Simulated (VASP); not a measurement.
Input of a VASP 6.6.1 run:

The input POSCAR:

```
Fe
1.0
    0.0000000000      2.3400148106      2.3400148106
    2.3400148106      0.0000000000      2.3400148106
    2.3400148106      2.3400148106      0.0000000000
Fe
2
Direct
    0.1250000000      0.1250000000      0.1250000000
    0.8750000000      0.8750000000      0.8750000000
```

INCAR.step1

```
SYSTEM = Fe
ALGO = Normal ; EDIFF = 1E-4
ENCUT = 520 ; GGA = PE
ISMEAR = -1 ; LASPH = .True.
LCHARG = .False. ; LREAL = .False.
LWAVE = .True. ; NBANDS = 15
NELM = 80 ; PREC = Accurate
SIGMA = 0.1
```

The input INCAR.step2:

```
SYSTEM = Fe
ALGO = Normal ; EDIFF = 1E-6
ENCUT = 520 ; ISIF = 2
ISMEAR = -1 ; ISTART = 1
LASPH = .True. ; LCHARG = .True.
LELF = .True. ; LMIXTAU = .True.
LREAL = .False. ; LVHAR = .True.
LWAVE = .False. ; METAGGA = R2SCAN
NBANDS = 15 ; NELM = 80
PREC = Accurate ; SIGMA = 0.1
```

File KPOINTS:

```
k-points
0
Gamma
  13 13 13
  0 0 0
```

Potentials or basis: VASP PAW PBE potentials, release 64 (Fe).

Launch:

```console
$ cat potpaw_PBE.64/Fe/POTCAR > POTCAR
$ cp INCAR.step1 INCAR
$ mpirun -np 1 vasp_std > vasp.out
$ cp INCAR.step2 INCAR
$ mpirun -np 1 vasp_std > vasp.out
```

Question: Predict the band gap on the k mesh.

Answer: Zero (band 8 reaches 5.08 eV, above the bottom of band 9 at 4.14 eV).

Question: Estimate the pressure.

Answer: 15.5 GPa.

Caveat: the PAW data sets were made with another functional, which shifts forces and pressure a little; the run has no spin polarisation. Spin polarisation is off, so any magnetic state and its effect on volume and gap are missing.

The r2SCAN single point behind this (2 atoms in its input) took 1.7 min on one MPI rank of Intel Xeon 6975P-C (Granite Rapids). The host was shared with other jobs, which can slow a run.
